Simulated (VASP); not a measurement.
Al2Zn, 3 atoms in the cell. It takes space group P-3m1 (No. 164, trigonal). Conventional cell: a = 2.833 Å, b = 2.833 Å, c = 7.447 Å, α = 90.00°, β = 90.00°, γ = 120.00°. Al (site symmetry 3m) has 9 Al at 2.83 to 3.03 Å and 3 Zn at 2.95 Å within 3.7 Å. Within 3.7 Å of Zn (site symmetry -3m) lie 6 Zn at 2.83 Å and 6 Al at 2.95 Å. 

* Program: VASP 6.6.1
* Task: single point
* Functional: PBEsol
* Potentials or basis: VASP PAW PBE potentials, release 64 (Al, Zn)
* Cutoff: 520 eV
* k mesh: 18 × 18 × 6
* Occupations: gaussian, width 0.15 eV
* Spin: no spin polarisation
* Dipole correction: no
* Further INCAR settings: ALGO = Fast; EDIFF = 1e-06; NBANDS = 16

Potentials or basis: VASP PAW PBE potentials, release 64 (Al, Zn).

Launch:

```bash
$ cat potpaw_PBE.64/Al/POTCAR potpaw_PBE.64/Zn/POTCAR > POTCAR
$ mpirun -np 1 vasp_std > vasp.out
```

Hardware: 1 thread of Intel(R) Xeon(R) Platinum 8488C (Sapphire Rapids), on a shared host.

Estimate the wall time of this run.

It took 2.1 min on 1 thread of Intel(R) Xeon(R) Platinum 8488C (Sapphire Rapids), on a shared host, peak memory 0.3 GiB. Counts: scf iterations 13, k points 202.
